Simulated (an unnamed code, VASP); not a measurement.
# Ti2W3: VASP beside the unnamed code

```
Ti W
1.0
     2.80972    0.00000    0.00000
    -1.40486    2.43329    0.00000
     0.00000    0.00000   24.31912
Ti W
4 6
Direct
  0.33333 0.66667 0.15082
  0.33333 0.66667 0.34918
  0.66667 0.33333 0.84918
  0.66667 0.33333 0.65082
  0.33333 0.66667 0.75000
  0.33333 0.66667 0.94971
  0.33333 0.66667 0.55029
  0.66667 0.33333 0.05029
  0.66667 0.33333 0.25000
  0.66667 0.33333 0.44971
```

Alike in both runs: task single point; functional PBE; k mesh 6 × 6 × 1; occupations gaussian, width 0.1 eV; collinear spin.

|  | VASP | unnamed code |
| --- | --- | --- |
| version | VASP 6.6.1 | unnamed code |
| potentials or method | VASP PAW PBE potentials, release 64 (Ti_sv, W_sv) | scalar-relativistic, plane waves, PAW |
| plane-wave cutoff (eV) | 550 | 420 |
| valence electrons in the cell | 132 | 132 |

```tsv
	VASP	unnamed code	unnamed code less VASP
gap on the k mesh at the Fermi level (eV)	none	none	-
pressure (GPa)	0.2	0.1	-0.10
traceless stress, the component that is largest in VASP (GPa)	-0.04	0.07	+0.109
rms of the force components (eV/Å)	0.008	0.004	-0.0044
net moment per atom (μB)	0.15	0.15	-0.001
size of the moment on the site where the two differ most (μB)	0.07	0.06	-0.007
```

Site moments also hang on the region over which each program counts them. Atom by atom the forces differ by 0.005 eV/Å (rms over components). A gap of «none» marks a metal or a gap that the smearing closes. The functional is the same, so the differences come from potentials, cutoffs and numerics.

The k mesh is coarse, so the values compare programs but aren't converged. Neither program's run includes spin-orbit coupling.

Cost of the runs:

|  | VASP | unnamed code |
| --- | --- | --- |
| wall time | not given | 25 s |
| run on | 4 cores (one MPI rank each) | 1 thread |
| processor | Intel Xeon Platinum 8375C (Ice Lake) | Arm Neoverse V2 |
| launch command | `mpirun -np 4 vasp_std > vasp.out` | `dft run input.yaml --threads 1 --pin off --max-ram 2560MiB --backend cpu --events-out ev --progress --plain --runs-dir out` |

Each time is that of a single run on a host shared with other jobs, which can slow it. A time includes anything else that the run computed. The unnamed code was a development build. These times show the scale of the cost.
